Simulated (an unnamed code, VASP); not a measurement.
One calculation of Ba4Ti4HO11, two programs

```xyz
20
Lattice="-4.0060 4.0060 4.0060 4.0060 -4.0060 4.0060 4.0060 4.0060 -4.0060" Properties=species:S:1:pos:R:3 pbc="T T T"
Ba    2.0030    1.9946    1.9946
Ba    2.0030    1.9946   -1.9946
Ba    2.0030   -1.9946    1.9946
Ba   -2.0030    2.0114    2.0114
Ti   -0.0945    0.0000    0.0000
Ti    0.0000    0.0000    4.0060
Ti    0.0000    4.0060    0.0000
Ti    4.1005    0.0000    0.0000
H     2.0030    0.0000    0.0000
O     2.0030    0.0000    4.0060
O     2.0030    4.0060    0.0000
O     6.0090    0.0000    0.0000
O     0.0345    1.9777    0.0000
O    -0.0345    2.0283    4.0060
O     0.0345    6.0343    0.0000
O     3.9715    1.9777    0.0000
O     0.0345    0.0000    1.9777
O     0.0345    0.0000    6.0343
O    -0.0345    4.0060    2.0283
O     3.9715    0.0000    1.9777
```

Alike in both runs: functional PBE; k mesh 3 × 3 × 3; occupations fermi-dirac, width 0.01 eV; collinear spin.

The unnamed code relaxed the structure, and its values are those at the end. VASP's run is a single point on that final structure, the one shown.

|  | VASP | unnamed code |
| --- | --- | --- |
| version | VASP 6.6.1 | unnamed code |
| potentials or method | VASP PAW PBE potentials, release 64 (Ba_sv, Ti_sv, H, O) | plane-wave PAW, scalar-relativistic |
| plane-wave cutoff (eV) | 520 | 420 |
| valence electrons in the cell | 155 | 155 |

```csv
,VASP,unnamed code,unnamed code less VASP
pressure (GPa),4.0,2.3,-1.71
rms of the force components (eV/Å),0.019,0.010,-0.0091
net moment per atom (μB),0.02,0.02,0.000
size of the moment on the site where the two differ most (μB),0.08,0.06,-0.022
```

Site moments also hang on the region over which each program counts them. With one functional, cell and mesh, what is left measures potentials, basis and numerics. The unnamed code's warnings: stress scf threshold loose.

The k mesh is coarse, so the values compare programs but aren't converged. Spin-orbit coupling is off throughout.

How long it took:

- unnamed code: 129 s of wall time on 1 thread of an Arm Neoverse V2, started by `dft run input.yaml --threads 1 --pin off --max-ram 3072MiB --backend cpu --events-out ev --progress --plain --runs-dir out`.

Each run was timed once on a host shared with other jobs, which can slow it. The unnamed code's time covers its whole relaxation, of 6 steps. The unnamed code was a development build.
